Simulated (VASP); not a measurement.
## Al32O: single point with PBE+D3(BJ)

Al32O, a slab with vacuum:

```
CELL_PARAMETERS angstrom
5.62884 0.00000 0.00000
-2.81442 4.87472 0.00000
0.00000 0.00000 33.55495
ATOMIC_POSITIONS crystal
Al 0.16667 0.33333 0.11921
Al 0.16667 0.83333 0.11921
Al 0.66667 0.33333 0.11921
Al 0.66667 0.83333 0.11921
Al 0.00000 0.00000 0.18806
Al 0.00000 0.50000 0.18806
Al 0.50000 0.00000 0.18806
Al 0.50000 0.50000 0.18806
Al 0.33333 0.16667 0.25691
Al 0.33333 0.66667 0.25691
Al 0.83333 0.16667 0.25691
Al 0.83333 0.66667 0.25691
Al 0.00000 0.00000 0.32576
Al 0.00000 0.50000 0.32576
Al 0.50000 0.00000 0.32576
Al 0.50000 0.50000 0.32576
Al 0.16667 0.33333 0.39414
Al 0.16667 0.83333 0.39414
Al 0.66667 0.33333 0.39414
Al 0.66667 0.83333 0.39414
Al 0.00000 0.00000 0.46326
Al 0.00000 0.50000 0.46326
Al 0.50000 0.00000 0.46326
Al 0.50000 0.50000 0.46326
Al 0.33333 0.16667 0.53270
Al 0.33333 0.66667 0.53270
Al 0.83333 0.16667 0.53270
Al 0.83333 0.66667 0.53270
Al 0.00000 0.00000 0.60364
Al 0.00000 0.50000 0.60364
Al 0.50000 0.00000 0.60364
Al 0.50000 0.50000 0.60364
O 0.16667 0.08333 0.67814
```

```json
{
  "Program": "VASP 6.6.1",
  "Task": "single point",
  "Functional": "PBE",
  "Dispersion": "D3(BJ)",
  "Potentials or basis": "VASP PAW PBE potentials, release 64 (Al, O)",
  "Cutoff": "520 eV",
  "k mesh": "6 × 6 × 1",
  "Occupations": "gaussian, width 0.1 eV",
  "Spin": "no spin polarisation"
}
```

- Largest force: 3.292 eV/Å
- Band gap on the k mesh: zero (bands 51 and 52 overlap by 0.96 eV)
- Dispersion energy per atom: -0.299 eV

Forces on the atoms (eV/Å):
```
Al  -0.022  0.024 -0.082
Al   0.010 -0.031 -0.082
Al   0.023  0.013 -0.093
Al  -0.010 -0.006 -0.100
Al  -0.013 -0.008  0.084
Al   0.005  0.003  0.086
Al   0.007 -0.012  0.092
Al  -0.007  0.012  0.092
Al   0.014  0.008 -0.006
Al   0.003  0.001  0.004
Al  -0.012  0.002  0.004
Al  -0.004 -0.011  0.004
Al  -0.005 -0.003  0.012
Al  -0.008 -0.005  0.002
Al   0.010  0.006  0.004
Al   0.010  0.006  0.004
Al   0.003 -0.014  0.028
Al  -0.011  0.010  0.028
Al  -0.006 -0.003  0.020
Al   0.012  0.007  0.032
Al   0.030  0.017 -0.003
Al   0.003  0.002 -0.014
Al  -0.026  0.021  0.010
Al   0.005 -0.033  0.010
Al  -0.022 -0.013  0.103
Al  -0.010 -0.006 -0.086
Al   0.036  0.001 -0.021
Al   0.019  0.030 -0.021
Al   0.344  0.199  2.078
Al  -0.020 -0.011  0.142
Al  -0.161  0.026  0.479
Al  -0.058 -0.153  0.479
O   -0.138 -0.080 -3.288
```

Levels at points of the mesh, in eV from the Fermi level:
```
           k point  band 49  band 50  band 51  band 52  band 53  band 54
(0.00, 0.00, 0.00)    -0.80    -0.77    -0.73    -0.65    -0.59    -0.57
(0.50, 0.00, 0.00)    -0.15    -0.08     0.07     0.09     0.50     0.59
(0.00, 0.50, 0.00)    -0.15    -0.08     0.07     0.08     0.52     0.57
```

Wall time 57 min on 1 thread of AMD EPYC 7R13 Processor (Zen 3), with other jobs on the host, peak memory 1.1 GiB.
